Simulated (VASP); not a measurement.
Wanted: the native input for a VASP 6.6.1 run.

```yaml
Task: relaxation of cell and atoms
Functional: PBE
Potentials_or_basis: VASP PAW PBE potentials, release 64 (In_d, Pd, C)
Cutoff: 600 eV
k_mesh: 8 × 8 × 8
Occupations: gaussian, width 0.1 eV
Spin: no spin polarisation
Dipole_correction: no
Further_INCAR_settings: ALGO = Normal; EDIFF = 1e-07; IBRION = 2; EDIFFG = -0.01; NSW = 100; ISIF = 3
```

The structure of In3PdC lies in POSCAR:

```
In3PdC
1.0
    5.0819134311      0.0000000000      0.0000000000
    0.0000000000      5.0819134311      0.0000000000
    0.0000000000      0.0000000000      5.0819134311
In Pd C
3 1 1
Direct
    0.5000000000      0.0000000000      0.0000000000
    0.0000000000      0.5000000000      0.0000000000
    0.0000000000      0.0000000000      0.5000000000
    0.0000000000      0.0000000000      0.0000000000
    0.5000000000      0.5000000000      0.5000000000
```

The cell was generated, and may not be a known phase.

These files were run (other wordings do the same):

INCAR

```
SYSTEM = In3PdC
  PREC = Accurate
  ENCUT = 600
  EDIFF = 1E-7
  ISMEAR = 0
  SIGMA = 0.1
  LREAL = .FALSE.
  LASPH = .TRUE.
  NELM = 100
  ALGO = Normal
  ISIF = 3
  LWAVE = .FALSE.
  LCHARG = .FALSE.
  GGA = PE
  IBRION = 2
  NSW = 100
  EDIFFG = -0.01
```

KPOINTS

```
Automatic mesh
0
G
  8 8 8
  0 0 0
```

Potentials or basis: VASP PAW PBE potentials, release 64 (In_d, Pd, C).

Launch:

```bash
$ cat potpaw_PBE.64/In_d/POTCAR potpaw_PBE.64/Pd/POTCAR potpaw_PBE.64/C/POTCAR > POTCAR
$ mpirun -np 1 vasp_std > vasp.out
```

It gave:

| Item | Value |
| --- | --- |
| Relaxed volume | 26.48 Å³/atom |
| Relaxed cell | a = 5.097 Å, b = 5.097 Å, c = 5.097 Å, α = 90.00°, β = 90.00°, γ = 90.00° |
| Space group after relaxing (to 0.1 Å) | Pm-3m (No. 221) |
| Energy gained by relaxing | 0.3 meV/atom |
| Ionic steps | 3 |
| Pressure after relaxing | 0.0 GPa |
| Band gap on the k mesh | zero (an odd number of electrons rules out a gap without spin polarisation) |

Caveat: spin-orbit coupling is left out, which moves the levels of the heavy elements.

It took 3 min on 1 thread of Intel(R) Xeon(R) 6975P-C (Granite Rapids), on a shared host, peak memory 0.38 GiB.
